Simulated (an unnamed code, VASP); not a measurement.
One calculation of BeGeSb2, two programs

```
Be Sb Ge
1.0
     4.08930    0.00000    0.00000
     0.00000    4.08930    0.00000
     0.00000    0.00000    5.71558
Be Sb Ge
1 2 1
Direct
  0.00000 0.00000 0.00000
  0.00000 0.50000 0.21944
  0.50000 0.00000 0.78056
  0.50000 0.50000 0.50000
```

Alike in both runs: task single point; functional r2SCAN; k mesh 6 × 6 × 4; occupations fermi-dirac, width 0.02 eV; no spin polarisation.

|  | VASP | unnamed code |
| --- | --- | --- |
| version | VASP 6.6.1 | unnamed code |
| potentials or method | VASP PAW PBE potentials, release 64 (Be, Sb_d_GW, Ge_d) | plane waves, PAW |
| plane-wave cutoff (eV) | 600 | 500 |
| valence electrons in the cell | 46 | 46 |

VASP gave:

- pressure (GPa): 4.2
- rms of the force components (eV/Å): 0.048

Task: Which values does the unnamed code return?

Result: Pressure (GPa): 4.1; rms of the force components (eV/Å): 0.049.

VASP's potentials were made for PBE, not for r2SCAN. With one functional, cell and mesh, what is left measures potentials, basis and numerics.

Neither program's run includes spin-orbit coupling.

Cost of the runs:

- unnamed code: 9.8 s of wall time on 2 threads of an Arm Neoverse V1, started by `dft run input.yaml --threads 2 --pin off --max-ram 2764MiB --backend cpu --events-out ev --progress --plain --runs-dir out`.

Each run was timed once on a shared host, so it is rough. A time includes anything else that the run computed. The unnamed code was a development build.
